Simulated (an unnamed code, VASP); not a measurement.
# ScAl2 in VASP and in the unnamed code

INCAR

```
SYSTEM = ScAl2
PREC = Accurate
ENCUT = 520
EDIFF = 1E-6
ISMEAR = 1
SIGMA = 0.01
LREAL = .FALSE.
LASPH = .TRUE.
NELM = 100
ALGO = Normal
ISIF = 2
LWAVE = .FALSE.
LCHARG = .TRUE.
GGA = PS
LELF = .TRUE.
LVHAR = .TRUE.
NBANDS = 26
```

File KPOINTS:

```
regular mesh
0
G
  8 8 8
  0 0 0
```

The input POSCAR:

```
ScAl2
1.0
    0.0000000000      3.7776526849      3.7776526849
    3.7776526849      0.0000000000      3.7776526849
    3.7776526849      3.7776526849      0.0000000000
Sc Al
2 4
Direct
    0.5000000000      0.5000000000      0.5000000000
    0.7500000000      0.7500000000      0.7500000000
    0.1250000000      0.1250000000      0.1250000000
    0.6250000000      0.1250000000      0.1250000000
    0.1250000000      0.6250000000      0.1250000000
    0.1250000000      0.1250000000      0.6250000000
```

Input for the unnamed code:

```yaml
crystal:
  lattice:
    - [0.0, 3.7776526849, 3.7776526849]
    - [3.7776526849, 0.0, 3.7776526849]
    - [3.7776526849, 3.7776526849, 0.0]
  atoms:
    - { symbol: Sc, position: [0.5, 0.5, 0.5] }
    - { symbol: Sc, position: [0.75, 0.75, 0.75] }
    - { symbol: Al, position: [0.125, 0.125, 0.125] }
    - { symbol: Al, position: [0.625, 0.125, 0.125] }
    - { symbol: Al, position: [0.125, 0.625, 0.125] }
    - { symbol: Al, position: [0.125, 0.125, 0.625] }
basis:
  ecutwfc: 420
kpoints:
  mp_grid: { grid: [8, 8, 8] }
hamiltonian:
  xc: pbesol
scf:
  occupations: { method: cold, width: 0.01 }
output:
  forces: true
  stress: true
  eigenvalues: true
```

Alike in both runs: task single point; functional PBEsol; k mesh 8 × 8 × 8; no spin polarisation.

|  | VASP | unnamed code |
| --- | --- | --- |
| version | VASP 6.6.1 | unnamed code |
| potentials or method | VASP PAW PBE potentials, release 64 (Sc_sv, Al) | scalar-relativistic, plane waves, PAW |
| plane-wave cutoff (eV) | 520 | 420 |
| occupations | methfessel-paxton of order 1, width 0.01 eV | cold, width 0.01 eV |
| valence electrons in the cell | 34 | 34 |

The unnamed code gave:

```
gap on the k mesh at the Fermi level (eV) : none
pressure (GPa)                            : -1.0
```

Problem. What did VASP give for the same quantities?

Solution. gap on the k mesh at the Fermi level (eV): none; pressure (GPa): -0.9.

VASP's potentials were made for PBE, not for PBEsol. A gap of «none» marks a metal or a gap that the smearing closes.

Time and hardware:

|  | VASP | unnamed code |
| --- | --- | --- |
| wall time | not given | 9.7 s |
| run on | 1 core | 1 thread |
| processor | Intel Xeon 6975P-C (Granite Rapids) | Intel Xeon at 2.5 GHz (Skylake/Cascade Lake) |
| launch command | `mpirun -np 1 vasp_std > vasp.out` | `dft run input.yaml --threads 1 --pin off --max-ram 2560MiB --backend cpu --events-out ev --progress --plain --runs-dir out` |

Each run was timed once on a host shared with other jobs, which can slow it. A run may also have computed things that aren't shown. The unnamed code was a development build.
